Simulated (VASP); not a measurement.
Write the native input for VASP 6.6.1 that does the following.

| Quantity | Value |
| --- | --- |
| Task | single point |
| Functional | HSE06 |
| Potentials or basis | VASP PAW PBE potentials, release 64 (Sn_d, S) |
| Cutoff | 400 eV |
| k mesh | 6 × 6 × 4 |
| Occupations | gaussian, width 0.01 eV |
| Spin | no spin polarisation |
| Dipole correction | no |
| Grid for exact exchange (PRECFOCK) | Normal |
| Further INCAR settings | ALGO = Normal; EDIFF = 1e-06; NBANDS = 20 |
| Share of exact exchange | 0.25 |
| Screening parameter | 0.2079 1/Å |

SnS2:

```
Sn S
1.0
     3.66075    0.00000    0.00000
    -1.83038    3.17031    0.00000
     0.00000    0.00000    5.96178
Sn S
1 2
Direct
  0.00000 0.00000 0.00000
  0.33333 0.66667 0.24559
  0.66667 0.33333 0.75441
```

One way to write it, as run:

POSCAR

```
SnS2
1.0
    3.6607548072      0.0000000000      0.0000000000
   -1.8303774036      3.1703066600      0.0000000000
    0.0000000000      0.0000000000      5.9617808626
Sn S
1 2
Direct
    0.0000000000      0.0000000000      0.0000000000
    0.3333333333      0.6666666667      0.2455905356
    0.6666666667      0.3333333333      0.7544094644
```

INCAR.step1

```
PREC = Accurate
ENCUT = 400
EDIFF = 1E-5
ISMEAR = 0
SIGMA = 0.01
LREAL = False
LASPH = True
NELM = 120
ALGO = Normal
ISIF = 2
LWAVE = True
LCHARG = False
NBANDS = 20
GGA = PE
GGA_COMPAT = False
KPAR = 4
```

INCAR.step2

```
PREC = Accurate
ENCUT = 400
EDIFF = 1E-6
ISMEAR = 0
SIGMA = 0.01
LREAL = False
LASPH = True
NELM = 120
ALGO = Normal
ISIF = 2
LWAVE = False
LCHARG = False
GGA = PE
LHFCALC = True
HFSCREEN = 0.2079
PRECFOCK = Normal
NBANDS = 20
ISTART = 1
GGA_COMPAT = False
KPAR = 4
```

KPOINTS

```
regular mesh
0
Gamma
  6 6 4
```

Potentials or basis: VASP PAW PBE potentials, release 64 (Sn_d, S).

The run is started by

```sh
$ cat potpaw_PBE.64/Sn_d/POTCAR potpaw_PBE.64/S/POTCAR > POTCAR
$ cp INCAR.step1 INCAR
$ mpirun -np 4 vasp_std > vasp.out
$ cp INCAR.step2 INCAR
$ mpirun -np 4 vasp_std > vasp.out
```

Results of the run:

The pressure is -0.3 GPa, the largest force is 0.272 eV/Å and the band gap on the k mesh is 2.40 eV (least direct gap 2.76 eV).

Caveat: the PAW data sets were made with another functional, which shifts forces and pressure a little; spin-orbit coupling is left out, which moves the levels of the heavy elements; this functional lacks dispersion, which binds layers or chains, so the pressure and a relaxed spacing across them are unreliable.

Run time: 11 min on 4 MPI ranks on Intel(R) Xeon(R) Platinum 8488C (Sapphire Rapids), on a shared host, peak memory 0.27 GiB a rank.
